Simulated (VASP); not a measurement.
Set up this calculation in VASP 6.6.1, as the native input.

```
Task                   : single point
Functional             : PBE
Potentials or basis    : VASP PAW PBE potentials, release 64 (Zn, In_d, O)
Cutoff                 : 520 eV
k mesh                 : 6 × 4 × 4
Occupations            : gaussian, width 0.2 eV
Spin                   : no spin polarisation
Dipole correction      : no
Further INCAR settings : ALGO = Normal; EDIFF = 1e-06; NBANDS = 53
```

The structure of Zn2InO lies in POSCAR:

```
Zn2InO
1.0
    0.0000000000     -3.2056880635      0.0000000000
   -6.4113761270      0.0000000000      0.0000000000
    0.0000000000      0.0000000000     -6.8466149919
Zn In O
4 2 2
Direct
    0.0000000000      0.7500000000      0.1764357532
    0.0000000000      0.2500000000      0.1764357532
    0.5000000000      1.0000000000      0.8235642468
    0.5000000000      0.5000000000      0.8235642468
    0.5000000000      0.7500000000      0.5000000000
    0.5000000000      0.2500000000      0.5000000000
    1.0000000000      1.0000000000      1.0000000000
    0.0000000000      0.5000000000      1.0000000000
```

The input as run:

INCAR

```
SYSTEM = Zn2InO
PREC = Accurate ; ENCUT = 520
EDIFF = 1E-6 ; ISMEAR = 0
SIGMA = 0.2 ; LREAL = .False.
LASPH = .True. ; NELM = 60
ALGO = Normal ; ISIF = 2
LWAVE = .False. ; LCHARG = .False.
GGA = PE ; NBANDS = 53
```

KPOINTS

```
regular mesh
0
Gamma
  6 4 4
  0 0 0
```

Potentials or basis: VASP PAW PBE potentials, release 64 (Zn, In_d, O).

Command:

```bash
$ cat potpaw_PBE.64/Zn/POTCAR potpaw_PBE.64/In_d/POTCAR potpaw_PBE.64/O/POTCAR > POTCAR
$ mpirun -np 1 vasp_std > vasp.out
```

Results of the run:

* Pressure: 0.5 GPa
* Largest force: 0.074 eV/Å
* Band gap on the k mesh: zero (bands 43 and 44 overlap by 2.41 eV)

Caveat: spin-orbit coupling is left out, which moves the levels of the heavy elements.

Run time: 2.5 min on 1 thread of AMD EPYC 9R45 96-Core Processor (Zen 5), with other jobs on the host, peak memory 0.33 GiB.
